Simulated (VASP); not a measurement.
# MoSeS in VASP: single point with PBEsol

Aim: the single point of MoSeS with PBEsol.

Program: VASP 6.6.1. These are calculated values, not measurements. Logs are shortened: lines on timing, memory, paths and dates and some standing lists are left out, and cuts for length are marked.

## Step 1: The cell of the first run

The cell holds a slab with vacuum, 3 atoms: a = 3.236 Å, b = 3.236 Å, c = 24.520 Å, α = 90.00°, β = 90.00°, γ = 120.00°.

## Step 2: Single point, PBEsol, non-collinear spin, zero start, spin-orbit coupling

The input, INCAR:

```
ALGO = Normal
DIPOL = 0.5 0.5 0.617
EDIFF = 1E-7
ENCUT = 520
GGA = PS
GGA_COMPAT = F
IDIPOL = 3
ISIF = 2
ISMEAR = 0
LASPH = T
LCHARG = F
LDIPOL = T
LMAXMIX = 4
LORBIT = 11
LORBMOM = T
LREAL = F
LSORBIT = T
LWAVE = F
MAGMOM = 0 0 0 0 0 0 0 0 0
NBANDS = 39
NELM = 150
PREC = Accurate
SIGMA = 0.04
```

The input, KPOINTS:

```
k-points
0
Gamma
  12 12 1
```

The input, POSCAR:

```
MoSeS
1.0
    3.2356011325      0.0000000000      0.0000000000
   -1.6178005663      2.8021127773      0.0000000000
    0.0000000000      0.0000000000     24.5200000000
S Mo Se
1 1 1
Direct
    0.0000000000      0.0000000000      0.5534776713
    0.3333333333      0.6666666667      0.6147975939
    0.0000000000      0.0000000000      0.6835215252
```

Potentials or basis: VASP PAW PBE potentials, release 64 (S, Mo_sv, Se).

On the command line:

```bash
cat potpaw_PBE.64/S/POTCAR potpaw_PBE.64/Mo_sv/POTCAR potpaw_PBE.64/Se/POTCAR > POTCAR
mpirun -np 1 vasp_ncl > vasp.out
```

OUTCAR:

```text
EDIFF = 1E-7
   ENCUT = 520
   GGA = PS
   ISIF = 2
   ISMEAR = 0
   LASPH = T
   LORBIT = 11
   LREAL = F
   LSORBIT = T
   NELM = 150
   PREC = Accurate

 ion  position               nearest neighbor table
   1  0.000  0.000  0.553-   2 2.40   2 2.40   2 2.40
   2  0.333  0.667  0.615-   1 2.40   1 2.40   1 2.40   3 2.52   3 2.52   3 2.52
   3  0.000  0.000  0.684-   2 2.52   2 2.52   2 2.52

  LATTYP: Found a hexagonal cell.
 ALAT       =     3.2356011325
 C/A-ratio  =     7.5781899548

  Lattice vectors:

 A1 = (   3.2356011325,   0.0000000000,   0.0000000000)
 A2 = (  -1.6178005663,   2.8021127773,   0.0000000000)
 A3 = (   0.0000000000,   0.0000000000,  24.5200000000)

Analysis of symmetry for initial positions (statically):
=====================================================================
 Subroutine PRICEL returns:
 Original cell was already a primitive cell.

 Routine SETGRP: Setting up the symmetry group for a
 hexagonal supercell.

 Subroutine GETGRP returns: Found  6 space group operations
 (whereof  6 operations were pure point group operations)
 out of a pool of 24 trial point group operations.

The static configuration has the point symmetry C_3v.

Analysis of symmetry for dynamics (positions and initial velocities):
=====================================================================
 Subroutine PRICEL returns:
 Original cell was already a primitive cell.

 Routine SETGRP: Setting up the symmetry group for a
 hexagonal supercell.

 Subroutine GETGRP returns: Found  6 space group operations
 (whereof  6 operations were pure point group operations)
 out of a pool of 24 trial point group operations.

The dynamic configuration has the point symmetry C_3v.

Analysis of structural, dynamic, and magnetic symmetry:
=====================================================================
 Subroutine PRICEL returns:
 Original cell was already a primitive cell.

 Routine SETGRP: Setting up the symmetry group for a
 hexagonal supercell.

 Subroutine GETGRP returns: Found  6 space group operations
 (whereof  6 operations were pure point group operations)
 out of a pool of 24 trial point group operations.

The overall configuration has the point symmetry C_3v.

 Subroutine INISYM returns: Found  6 space group operations
 (whereof  6 operations are pure point group operations),
 and found     1 'primitive' translations

----------------------------------------------------------------------------------------

                                     Primitive cell

  volume of cell :     222.3111

  direct lattice vectors                    reciprocal lattice vectors
     3.235601132  0.000000000  0.000000000     0.309061581  0.178436787  0.000000000
    -1.617800566  2.802112777  0.000000000     0.000000000  0.356873573  0.000000000
     0.000000000  0.000000000 24.520000000     0.000000000  0.000000000  0.040783034

  length of vectors
     3.235601132  3.235601133 24.520000000     0.356873573  0.356873573  0.040783034

  position of ions in fractional coordinates (direct lattice)
     0.000000000  0.000000000  0.553477671
     0.333333333  0.666666667  0.614797594
     0.000000000  0.000000000  0.683521525

  ion indices of the primitive-cell ions
   primitive index   ion index
                 1           1
                 2           2
                 3           3

----------------------------------------------------------------------------------------

 KPOINTS: k-points

Automatic generation of k-mesh.
 Grid dimensions read from file:
 generate k-points for:   12   12    1

 Generating k-lattice:

  Cartesian coordinates                     Fractional coordinates (reciprocal lattice)
     0.025755132  0.014869732  0.000000000     0.083333333 -0.000000000  0.000000000
     0.000000000  0.029739464  0.000000000     0.000000000  0.083333333  0.000000000
     0.000000000  0.000000000  0.040783034     0.000000000  0.000000000  1.000000000

  Length of vectors
     0.029739464  0.029739464  0.040783034

  Shift w.r.t. Gamma in fractional coordinates (k-lattice)
     0.000000000  0.000000000  0.000000000

 Subroutine IBZKPT returns following result:
 ===========================================

 Found     31 irreducible k-points:

 Following reciprocal coordinates:
            Coordinates               Weight
  0.000000  0.000000  0.000000      1.000000
  0.083333 -0.000000  0.000000      3.000000
 -0.083333  0.000000  0.000000      3.000000
  0.166667 -0.000000  0.000000      3.000000
 -0.166667  0.000000  0.000000      3.000000
  0.250000 -0.000000  0.000000      3.000000
[... 16 lines left out ...]
  0.250000  0.166667  0.000000      6.000000
[... 33 lines left out ...]
   EMIN   =  10.00;   EMAX   =-10.00  energy-range for DOS
   EFERMI =   0.00;   METHOD = LEGACY
   ISMEAR =     0;   SIGMA  =   0.04  broadening in eV -4-tet -1-fermi 0-gaus
   EFERMI_NEDOS =   21; number of points for ismear=-14 and -15
   IALGO  =     38    algorithm
   IMIX   =      4    mixing-type and parameters
     AMIX     =   0.40;   BMIX     =  1.00
     AMIX_MAG =   1.60;   BMIX_MAG =  1.00
  volume/ion in A,a.u.               =      74.10       500.08
  Fermi-wavevector in a.u.,A,eV,Ry     =   0.800594  1.512903  8.720662  0.640951
  Thomas-Fermi vector in A             =   1.907919
   LORBIT       =     11    0 simple, 1 ext, 2 COOP (PROOUT), +10 PAW based schemes
   GGA     = PS    functional components
   LHFCALC =     F    Hartree Fock is set to
   AEXX    =    0.0000 exact exchange contribution
   IVDW    =     0    specifies the selected vdW correction
   LEPSILON=     F    determine dielectric tensor
   LRPA    =     F    only Hartree local field effects (RPA)
 Gauss-broadening in eV      SIGMA  =   0.04
  energy-cutoff  :      520.00
  volume of cell :      222.31
 maximum number of plane-waves:     12086
   NGX = 13   NGY = 13   NGZ = 91

 number of electron      26.0000000 magnetization       0.0000000      0.0000000      0.0000000

 dipolmoment           0.000000      0.000000      0.000016 electrons x Angstroem

 number of electron      26.0000002 magnetization      -0.0000000      0.0000000     -0.0000000

 number of electron      26.0000002 magnetization      -0.0000000      0.0000000      0.0000000

 dipolmoment           0.000000      0.000000     -0.035459 electrons x Angstroem

 Free energy of the ion-electron system (eV)
  ---------------------------------------------------
  ext. energy  EPLUGINS =         0.00000000
  ---------------------------------------------------
  free energy    TOTEN  =       -22.59246841 eV

  energy without entropy =      -22.59246841  energy(sigma->0) =      -22.59246841

 E-fermi :  -2.2511     XC(G=0):  -3.1902

 val. band max:       -2.5620487054   @ k =   0.0000   0.0000   0.0000
 cond. band min:      -1.0791561593   @ k =   0.3333   0.3333   0.0000
 fundamental gap:      1.4828925461
 Fermi energy:        -2.2510932329

 k-point     1 :       0.0000    0.0000    0.0000
  band No.  band energies     occupation
      1     -63.3186      1.00000
      2     -63.3186      1.00000
      3     -39.0146      1.00000
      4     -39.0146      1.00000
      5     -36.6565      1.00000
      6     -36.6565      1.00000
[... 973 lines left out ...]
     37       5.1833      0.00000
     38       5.1868      0.00000

 [... further k-points ...]

 [bands above 38 left out]

------------------------ aborting loop because EDIFF is reached ----------------------------------------

 vacuum level on the upper side and lower side of the slab       (xc-potential included)        -0.348         0.346

  FORCE on cell =-STRESS in cart. coord.  units (eV):
  Direction    XX          YY          ZZ          XY          YZ          ZX
  --------------------------------------------------------------------------------------
  -------------------------------------------------------------------------------------
  Total       -0.7054010     -0.7054010      0.3714427      0.0000000      0.0000000     -0.0000000
  in kB       -5.0837667     -5.0837667      2.6769569      0.0000000      0.0000000     -0.0000000
  external PRESSURE =      -2.4968588 kB  Pullay stress =       0.0000000 kB

 VOLUME and BASIS-vectors are now :
 -----------------------------------------------------------------------------
  energy-cutoff  :      520.00
  volume of cell :      222.31
      direct lattice vectors                 reciprocal lattice vectors
     3.235601132  0.000000000  0.000000000     0.309061581  0.178436787  0.000000000
    -1.617800566  2.802112777  0.000000000     0.000000000  0.356873573  0.000000000
     0.000000000  0.000000000 24.520000000     0.000000000  0.000000000  0.040783034

 POSITION                                       TOTAL-FORCE (eV/Angst)
 -----------------------------------------------------------------------------------
      0.00000      0.00000     13.57127        -0.000000      0.000000     -0.172892
     -0.00000      1.86808     15.07484         0.000000      0.000000      0.096838
      0.00000      0.00000     16.75995        -0.000000     -0.000000      0.076055
 -----------------------------------------------------------------------------------
    total drift:                                0.000000     -0.000000      0.000130

  FREE ENERGIE OF THE ION-ELECTRON SYSTEM (eV)
  ---------------------------------------------------
  free  energy   TOTEN  =       -22.5924684080 eV

  energy  without entropy=      -22.5924684080  energy(sigma->0) =      -22.59246841

 vacuum level on the upper side and lower side of the slab         2.668         3.380

 orbital moment (x)

 # of ion     p       d       tot
 ----------------------------------------
  1         0.000   0.000   0.000
  2        -0.000  -0.000  -0.000
  3         0.000   0.000   0.000
 ----------------------------------------
           -0.000  -0.000  -0.000

 orbital moment (y)

 # of ion     p       d       tot
 ----------------------------------------
  1         0.000   0.000   0.000
  2         0.000   0.000   0.000
  3         0.000   0.000   0.000
 ----------------------------------------
            0.000   0.000   0.000

 orbital moment (z)

 # of ion     p       d       tot
 ----------------------------------------
  1         0.000   0.000   0.000
  2         0.000   0.000   0.000
  3         0.000  -0.000  -0.000
 ----------------------------------------
            0.000   0.000   0.000

 Spin-Orbit-Coupling matrix elements

 Ion:    1  E_soc:     -0.0022217
 l=   1
     0.0000000    -0.0003629    -0.0003849
    -0.0003629     0.0000000    -0.0003629
    -0.0003849    -0.0003629     0.0000000
 l=   2
     0.0000000     0.0000000     0.0000000     0.0000000     0.0000000
     0.0000000     0.0000000     0.0000000     0.0000000     0.0000000
     0.0000000     0.0000000     0.0000000     0.0000000     0.0000000
     0.0000000     0.0000000     0.0000000     0.0000000     0.0000000
     0.0000000     0.0000000     0.0000000     0.0000000     0.0000000
 l=   3
     0.0000000     0.0000000     0.0000000     0.0000000     0.0000000     0.0000000     0.0000000
     0.0000000     0.0000000     0.0000000     0.0000000     0.0000000     0.0000000     0.0000000
     0.0000000     0.0000000     0.0000000     0.0000000     0.0000000     0.0000000     0.0000000
     0.0000000     0.0000000     0.0000000     0.0000000     0.0000000     0.0000000     0.0000000
[... 29 lines left out ...]
 l=   2
     0.0000000     0.0000007     0.0000000     0.0000007    -0.0000060
     0.0000007     0.0000000    -0.0000009     0.0000078     0.0000007
     0.0000000    -0.0000009     0.0000000    -0.0000009     0.0000000
     0.0000007     0.0000078    -0.0000009     0.0000000     0.0000007
    -0.0000060     0.0000007     0.0000000     0.0000007     0.0000000
 l=   3
     0.0000000     0.0000000     0.0000000     0.0000000     0.0000000     0.0000000     0.0000000
     0.0000000     0.0000000     0.0000000     0.0000000     0.0000000     0.0000000     0.0000000
     0.0000000     0.0000000     0.0000000     0.0000000     0.0000000     0.0000000     0.0000000
     0.0000000     0.0000000     0.0000000     0.0000000     0.0000000     0.0000000     0.0000000
     0.0000000     0.0000000     0.0000000     0.0000000     0.0000000     0.0000000     0.0000000
     0.0000000     0.0000000     0.0000000     0.0000000     0.0000000     0.0000000     0.0000000
     0.0000000     0.0000000     0.0000000     0.0000000     0.0000000     0.0000000     0.0000000

 total charge

# of ion       s       p       d       tot
------------------------------------------
    1        1.353   2.326   0.000   3.680
    2        2.288   6.209   3.972  12.468
    3        1.480   2.332   0.066   3.878
--------------------------------------------------
tot          5.121  10.867   4.038  20.026

 magnetization (x)

# of ion       s       p       d       tot
------------------------------------------
    1       -0.000  -0.000   0.000  -0.000
    2        0.000   0.000  -0.000  -0.000
    3       -0.000  -0.000   0.000  -0.000
--------------------------------------------------
tot         -0.000  -0.000  -0.000  -0.000

 magnetization (y)

# of ion       s       p       d       tot
------------------------------------------
    1        0.000   0.000   0.000   0.000
    2        0.000   0.000   0.000   0.000
    3        0.000   0.000   0.000   0.000
--------------------------------------------------
tot          0.000   0.000   0.000   0.000

 magnetization (z)

# of ion       s       p       d       tot
------------------------------------------
    1        0.000   0.000   0.000   0.000
    2        0.000   0.000  -0.000  -0.000
    3        0.000   0.000   0.000   0.000
--------------------------------------------------
tot          0.000   0.000  -0.000  -0.000
```

It took 8.8 min on 1 thread of Intel Xeon 6975P-C (Granite Rapids), shared host; peak memory 1 GiB.

Results:

| Item | Value |
| --- | --- |
| Free energy | -22.5925 eV |
| Largest force | 0.173 eV/Å |
| Net moment | 0.00 μB per cell |
| Valence electrons inside the program's atomic spheres | S 3.68; Mo 12.47; Se 3.88 |

Forces in eV/Å, atoms in the order of the input:
```
S    0.000  0.000 -0.173
Mo   0.000  0.000  0.097
Se   0.000  0.000  0.076
```

Moments on the atoms (μB; x, y, z):
```
S   0.00 0.00 0.00
Mo  0.00 0.00 0.00
Se  0.00 0.00 0.00
```

Caveat: the PAW data sets were made with another functional, which shifts forces and pressure a little.
